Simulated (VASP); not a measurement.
Write the native input for VASP 6.6.1 that does the following.

```
Task                   : single point
Functional             : PBE
Potentials or basis    : VASP PAW PBE potentials, release 64 (Ta_pv, Bi_d, O)
Cutoff                 : 600 eV
k mesh                 : 3 × 3 × 2
Occupations            : gaussian, width 0.15 eV
Spin                   : no spin polarisation
Dipole correction      : no
Further INCAR settings : ALGO = Normal; EDIFF = 1e-06; NBANDS = 41
```

The structure of TaBiO lies in POSCAR:

```
TaBiO
1.0
    3.7874798628      0.0000000000      0.0000000000
    0.0000000000      3.7874798628      0.0000000000
    0.0000000000      0.0000000000      6.9320682043
Ta Bi O
2 2 2
Direct
    0.5000000000      0.0000000000      0.1784699045
    0.0000000000      0.5000000000      0.8215300955
    0.5000000000      0.0000000000      0.6289294546
    0.0000000000      0.5000000000      0.3710705454
    0.0000000000      0.0000000000      0.0000000000
    0.5000000000      0.5000000000      0.0000000000
```

The cell was generated, and may not be a known phase.

The input as run:

INCAR

```
SYSTEM = TaBiO
PREC = Accurate
ENCUT = 600
EDIFF = 1E-6
ISMEAR = 0
SIGMA = 0.15
LREAL = .FALSE.
LASPH = .TRUE.
NELM = 120
ALGO = Normal
ISIF = 2
LWAVE = .FALSE.
LCHARG = .FALSE.
GGA = PE
NBANDS = 41
GGA_COMPAT = .FALSE.
```

KPOINTS

```
Automatic mesh
0
G
  3 3 2
  0 0 0
```

Potentials or basis: VASP PAW PBE potentials, release 64 (Ta_pv, Bi_d, O).

The run is started by

```console
$ cat potpaw_PBE.64/Ta_pv/POTCAR potpaw_PBE.64/Bi_d/POTCAR potpaw_PBE.64/O/POTCAR > POTCAR
$ mpirun -np 1 vasp_std > vasp.out
```

It gave:

```yaml
Pressure: 0.4 GPa
Largest_force: 0.035 eV/Å
Band_gap_on_the_k_mesh: 0.50 eV
```

Caveat: the k points lie up to 0.55 Å⁻¹ apart; spin-orbit coupling is left out, which moves the levels of the heavy elements.

It took 29 s on 1 thread of Intel Xeon 8481C (shared host), peak memory 0.22 GiB.
